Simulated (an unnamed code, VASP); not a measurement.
**BiW: VASP beside the unnamed code**

```xyz
4
Lattice="4.6262 0.0000 0.0000 -2.3131 4.0064 0.0000 0.0000 0.0000 5.1528" Properties=species:S:1:pos:R:3 pbc="T T T"
W     0.0000    0.0000    0.0000
W     0.0000    0.0000    2.5764
Bi    0.0800    2.6709    1.2882
Bi    2.3131    1.3355    3.8646
```

Alike in both runs: task single point; functional PBE; k mesh 10 × 10 × 6; occupations gaussian, width 0.05 eV; no spin polarisation.

```csv
,VASP,unnamed code
version,VASP 6.6.1,unnamed code
potentials or method,"VASP PAW PBE potentials, release 64 (W_sv, Bi_d)","scalar-relativistic, plane waves, PAW"
plane-wave cutoff (eV),520,420
valence electrons in the cell,58,58
```

The unnamed code gave:

- gap on the k mesh at the Fermi level (eV): none
- pressure (GPa): 0.1
- traceless stress, the component that is largest in VASP (GPa): 1.11
- rms of the force components (eV/Å): 0.217

What did VASP give for the same quantities?

gap on the k mesh at the Fermi level (eV): none; pressure (GPa): 0.3; traceless stress, the component that is largest in VASP (GPa): 1.11; rms of the force components (eV/Å): 0.217.

Atom by atom the forces differ by 0.000 eV/Å (rms over components). A gap of «none» marks a metal or a gap that the smearing closes. The functional is the same, so the differences come from potentials, cutoffs and numerics.

Neither program's run includes spin-orbit coupling.

Time and hardware:

- unnamed code: 43 s of wall time on 2 threads of an Arm Neoverse V2, started by `dft run input.yaml --threads 2 --pin off --max-ram 2662MiB --backend cpu --events-out ev --progress --plain --runs-dir out`.

Each run was timed once on a shared host, so it is rough. A run may also have computed things that aren't shown. The unnamed code was a development build. These times show the scale of the cost.
